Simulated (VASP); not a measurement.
Here is a VASP 6.6.1 calculation.

INCAR

```
SYSTEM = ZrSe2
ALGO = Normal ; DIPOL = 0.5 0.5 0.641
EDIFF = 1E-6 ; ENCUT = 400
GGA = PE ; GGA_COMPAT = .FALSE.
IDIPOL = 3 ; ISIF = 2
ISMEAR = 0 ; LASPH = .TRUE.
LCHARG = .FALSE. ; LDIPOL = .TRUE.
LREAL = .FALSE. ; LWAVE = .FALSE.
NBANDS = 19 ; NELM = 120
NELMDL = -8 ; PREC = Accurate
SIGMA = 0.04
```

The input KPOINTS:

```
k-points
0
G
  12 12 1
  0 0 0
```

POSCAR

```
ZrSe2
1.0
    3.7423821760      0.0000000000      0.0000000000
   -1.8711910880      3.2409980351      0.0000000000
    0.0000000000      0.0000000000     24.6600000000
Se Zr
2 1
Direct
    0.0000000000      0.0000000000      0.5759966623
    0.3333333333      0.6666666667      0.7063806240
    0.6666666667      0.3333333333      0.6411885867
```

Potentials or basis: VASP PAW PBE potentials, release 64 (Se, Zr_sv).

Run with:

```bash
$ cat potpaw_PBE.64/Se/POTCAR potpaw_PBE.64/Zr_sv/POTCAR > POTCAR
$ mpirun -np 1 vasp_std > vasp.out
```

Predict the band gap on the k mesh.

0.31 eV (least direct gap 1.09 eV).

What does it give for the largest force?

0.018 eV/Å.

Forces on the atoms (eV/Å):
```
Se   0.000  0.000 -0.018
Se   0.000  0.000  0.018
Zr   0.000  0.000  0.000
```

Caveat: semilocal functionals underestimate gaps, and a narrow one can read as zero.

Time and hardware: the PBE single point behind this (3 atoms in its input) took 2.6 min on one MPI rank of Intel Xeon (Emerald Rapids). The host was shared with other jobs.
